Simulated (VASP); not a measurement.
# FrS (Pm-3m) in VASP: notebook, part 2 of 2

VASP 6.6.1.

### Step 3. Single point, PBEsol (54.46 Å³/atom)

This run uses another cell than the first one, of 54.46 Å³/atom.

INCAR reads:

```
SYSTEM = FrS
PREC = Accurate ; ENCUT = 500
EDIFF = 1E-6 ; ISMEAR = 0
SIGMA = 0.05 ; LREAL = .FALSE.
LASPH = .TRUE. ; NELM = 120
ALGO = Normal ; ISIF = 2
LWAVE = .FALSE. ; LCHARG = .FALSE.
GGA = PS ; NBANDS = 14
GGA_COMPAT = .FALSE.
```

KPOINTS reads:

```
regular mesh
0
G
  4 4 4
  0 0 0
```

POSCAR reads:

```
FrS
1.0
    4.7756491235      0.0000000000      0.0000000000
    0.0000000000      4.7756491235      0.0000000000
    0.0000000000      0.0000000000      4.7756491235
Fr S
1 1
Direct
    0.0000000000      0.0000000000      0.0000000000
    0.5000000000      0.5000000000      0.5000000000
```

Potentials or basis: VASP PAW PBE potentials, release 64 (Fr_sv, S).

On the command line:

```console
$ cat potpaw_PBE.64/Fr_sv/POTCAR potpaw_PBE.64/S/POTCAR > POTCAR
$ mpirun -np 1 vasp_std > vasp.out
```

OUTCAR:

```text
SYSTEM = FrS
   PREC = Accurate
   ENCUT = 500
   EDIFF = 1E-6
   ISMEAR = 0
   LREAL = .FALSE.
   LASPH = .TRUE.
   NELM = 120
   ISIF = 2
   GGA = PS

 ion  position               nearest neighbor table
   1  0.000  0.000  0.000-
   2  0.500  0.500  0.500-

  LATTYP: Found a simple cubic cell.
 ALAT       =     4.7756491235

  Lattice vectors:

 A1 = (   4.7756491235,   0.0000000000,   0.0000000000)
 A2 = (   0.0000000000,   4.7756491235,   0.0000000000)
 A3 = (   0.0000000000,   0.0000000000,   4.7756491235)

Analysis of symmetry for initial positions (statically):
=====================================================================
 Subroutine PRICEL returns:
 Original cell was already a primitive cell.

 Routine SETGRP: Setting up the symmetry group for a
 simple cubic supercell.

 Subroutine GETGRP returns: Found 48 space group operations
 (whereof 48 operations were pure point group operations)
 out of a pool of 48 trial point group operations.

The static configuration has the point symmetry O_h .

Analysis of symmetry for dynamics (positions and initial velocities):
=====================================================================
 Subroutine PRICEL returns:
 Original cell was already a primitive cell.

 Routine SETGRP: Setting up the symmetry group for a
 simple cubic supercell.

 Subroutine GETGRP returns: Found 48 space group operations
 (whereof 48 operations were pure point group operations)
 out of a pool of 48 trial point group operations.

The dynamic configuration has the point symmetry O_h .

 Subroutine INISYM returns: Found 48 space group operations
 (whereof 48 operations are pure point group operations),
 and found     1 'primitive' translations

----------------------------------------------------------------------------------------

                                     Primitive cell

  volume of cell :     108.9174
[... 101 lines left out ...]
   AEXX    =    0.0000 exact exchange contribution
   IVDW    =     0    specifies the selected vdW correction
   LEPSILON=     F    determine dielectric tensor
   LRPA    =     F    only Hartree local field effects (RPA)
 non-spin polarized calculation
 Gauss-broadening in eV      SIGMA  =   0.05
  energy-cutoff  :      500.00
  volume of cell :      108.92
 maximum number of plane-waves:      2800
 NGX is ok and might be reduce to    36
   NGX = 17   NGY = 17   NGZ = 17

 number of electron      15.0000003 magnetization

 Free energy of the ion-electron system (eV)
  ---------------------------------------------------
  ext. energy  EPLUGINS =         0.00000000
  ---------------------------------------------------
  free energy    TOTEN  =        -5.36387244 eV

  energy without entropy =       -5.34786214  energy(sigma->0) =       -5.35586729

 E-fermi :  -0.7642     XC(G=0):  -7.0337

 val. band max:       -0.7957482283   @ k =   0.5000   0.0000   0.0000
 cond. band min:      -0.7523172356   @ k =   0.2500   0.0000   0.0000
 fundamental gap:      0.0434309927
 Fermi energy:        -0.7641526537

 k-point     1 :       0.0000    0.0000    0.0000
  band No.  band energies     occupation
      1     -23.5664      2.00000
      2     -10.8460      2.00000
      3      -7.1544      2.00000
      4      -7.1544      2.00000
      5      -7.1544      2.00000
      6      -0.7109      0.13234
      7      -0.7109      0.13234
      8      -0.7109      0.13234
      9       1.8873      0.00000
     10       3.6537      0.00000
     11       3.6537      0.00000
     12       7.2955      0.00000
     13       7.2955      0.00000
     14       7.2955      0.00000
[... 139 lines left out ...]
      1     -23.5350      2.00000
      2     -10.7273      2.00000
      3      -7.4189      2.00000
      4      -7.4189      2.00000
      5      -7.4189      2.00000
      6      -1.3990      2.00000
      7      -1.3990      2.00000
      8      -1.3990      2.00000
      9       5.8375      0.00000
     10       5.8375      0.00000
     11       5.8375      0.00000
     12       6.6492      0.00000
     13       6.6492      0.00000
     14       6.6492      0.00000

------------------------ aborting loop because EDIFF is reached ----------------------------------------

  FORCE on cell =-STRESS in cart. coord.  units (eV):
  Direction    XX          YY          ZZ          XY          YZ          ZX
  --------------------------------------------------------------------------------------
  -------------------------------------------------------------------------------------
  Total       -1.8666506     -1.8666506     -1.8666506      0.0000000     -0.0000000     -0.0000000
  in kB      -27.4584729    -27.4584729    -27.4584729      0.0000000     -0.0000000     -0.0000000
  external PRESSURE =     -27.4584729 kB  Pullay stress =       0.0000000 kB

 VOLUME and BASIS-vectors are now :
 -----------------------------------------------------------------------------
  energy-cutoff  :      500.00
  volume of cell :      108.92
      direct lattice vectors                 reciprocal lattice vectors
     4.775649124  0.000000000  0.000000000     0.209395618  0.000000000  0.000000000
     0.000000000  4.775649124  0.000000000     0.000000000  0.209395618  0.000000000
     0.000000000  0.000000000  4.775649124     0.000000000  0.000000000  0.209395618

 POSITION                                       TOTAL-FORCE (eV/Angst)
 -----------------------------------------------------------------------------------
      0.00000      0.00000      0.00000         0.000000      0.000000      0.000000
      2.38782      2.38782      2.38782         0.000000      0.000000      0.000000
 -----------------------------------------------------------------------------------
    total drift:                               -0.000000      0.000000      0.000000

  FREE ENERGIE OF THE ION-ELECTRON SYSTEM (eV)
  ---------------------------------------------------
  free  energy   TOTEN  =        -5.3638724424 eV

  energy  without entropy=       -5.3478621435  energy(sigma->0) =       -5.35586729
```

stdout:

```text
POSCAR found type information on POSCAR FrS
 POSCAR found :  2 types and       2 ions
 scaLAPACK will be used
 -----------------------------------------------------------------------------
|                                                                             |
|                                                                             |
|     You enforced a specific xc type in the INCAR file but a different       |
|     I HOPE YOU KNOW WHAT YOU ARE DOING!                                     |
|                                                                             |
 -----------------------------------------------------------------------------

 LDA part: xc-table for (Slater+PW92), standard interpolation
 POSCAR, INCAR and KPOINTS ok, starting setup
 FFT: planning ... GRIDC
 FFT: planning ... GRID_SOFT
 FFT: planning ... GRID
 WAVECAR not read
 entering main loop
```

It took 13 s on 1 thread of AMD EPYC 7R13 (Zen 3), shared host; peak memory 0.18 GiB.

What came out:

```yaml
Free_energy: -5.3639 eV
Pressure: -2.7 GPa
Band_gap_on_the_k_mesh: zero (an odd number of electrons rules out a gap without spin polarisation)
```

Caveat: the PAW data sets were made with another functional, which shifts forces and pressure a little; spin-orbit coupling is left out, which moves the levels of the heavy elements; an odd number of electrons without spin polarisation forces a metal; a magnetic or distorted state may lie lower.

### Step 4. Single point, PBEsol (33.10 Å³/atom)

This run uses another cell than the first one, of 33.10 Å³/atom.

INCAR reads:

```
SYSTEM = FrS
  ALGO = Normal
  EDIFF = 1E-6
  ENCUT = 500
  GGA = PS
  GGA_COMPAT = .FALSE.
  ISIF = 2
  ISMEAR = 0
  LASPH = .TRUE.
  LCHARG = .TRUE.
  LELF = .TRUE.
  LREAL = .FALSE.
  LVHAR = .TRUE.
  LWAVE = .FALSE.
  NBANDS = 14
  NELM = 120
  PREC = Accurate
  SIGMA = 0.05
```

KPOINTS reads:

```
k-points
0
G
  8 8 8
  0 0 0
```

POSCAR reads:

```
FrS
1.0
    4.0452467923      0.0000000000      0.0000000000
    0.0000000000      4.0452467923      0.0000000000
    0.0000000000      0.0000000000      4.0452467923
Fr S
1 1
Direct
    0.0000000000      0.0000000000      0.0000000000
    0.5000000000      0.5000000000      0.5000000000
```

On the command line:

```console
$ cat potpaw_PBE.64/Fr_sv/POTCAR potpaw_PBE.64/S/POTCAR > POTCAR
$ mpirun -np 1 vasp_std > vasp.out
```

Wall time 20 s (1 thread of AMD EPYC 7R13 (Zen 3), shared host); peak memory 0.17 GiB.

It converged, with:

```yaml
Free_energy: -5.8550 eV
Pressure: 0.8 GPa
Band_gap_on_the_k_mesh: zero (an odd number of electrons rules out a gap without spin polarisation)
```

Levels at points of the mesh, in eV from the Fermi level:
| k point | band 4 | band 5 | band 6 | band 7 | band 8 | band 9 | band 10 | band 11 | band 12 | band 13 |
| --- | --- | --- | --- | --- | --- | --- | --- | --- | --- | --- |
| (0.00, 0.00, 0.00) | -5.53 | -5.53 | 0.36 | 0.36 | 0.36 | 4.01 | 4.01 | 4.48 | 9.72 | 9.72 |
| (0.50, 0.00, 0.00) | -5.22 | -5.22 | -1.79 | -0.22 | -0.22 | 5.47 | 6.86 | 7.54 | 9.02 | 9.73 |
| (0.50, 0.50, 0.00) | -6.87 | -5.04 | -0.19 | -0.19 | 0.08 | 4.53 | 5.22 | 7.01 | 7.01 | 11.49 |
| (0.50, 0.50, 0.50) | -6.38 | -6.38 | -1.64 | -1.64 | -1.64 | 9.02 | 9.02 | 9.02 | 10.09 | 10.09 |

Caveat: the PAW data sets were made with another functional, which shifts forces and pressure a little; spin-orbit coupling is left out, which moves the levels of the heavy elements; an odd number of electrons without spin polarisation forces a metal; a magnetic or distorted state may lie lower.

### Step 5. Overview

```tsv
cell	k mesh	gap on the mesh (eV)	pressure (GPa)
a = 4.805 Å, 2 atoms	4 × 4 × 4	none	-2.7
a = 4.776 Å, 2 atoms	4 × 4 × 4	none	-2.7
a = 4.045 Å, 2 atoms	8 × 8 × 8	none	0.8
```

Alike in all rows: task single point; level PBEsol; potentials or basis VASP PAW PBE potentials, release 64 (Fr_sv, S); no spin polarisation; cutoff (eV) 500; smearing gaussian 0.05 eV.

Caveats: the PAW data sets were made with another functional, which shifts forces and pressure a little; spin-orbit coupling is left out, which moves the levels of the heavy elements; an odd number of electrons without spin polarisation forces a metal; a magnetic or distorted state may lie lower.

Total energies depend on the potentials used, so only differences within one code and one set of settings carry meaning.

The gap in the log of VASP goes by the Fermi energy; the results here count the filled bands.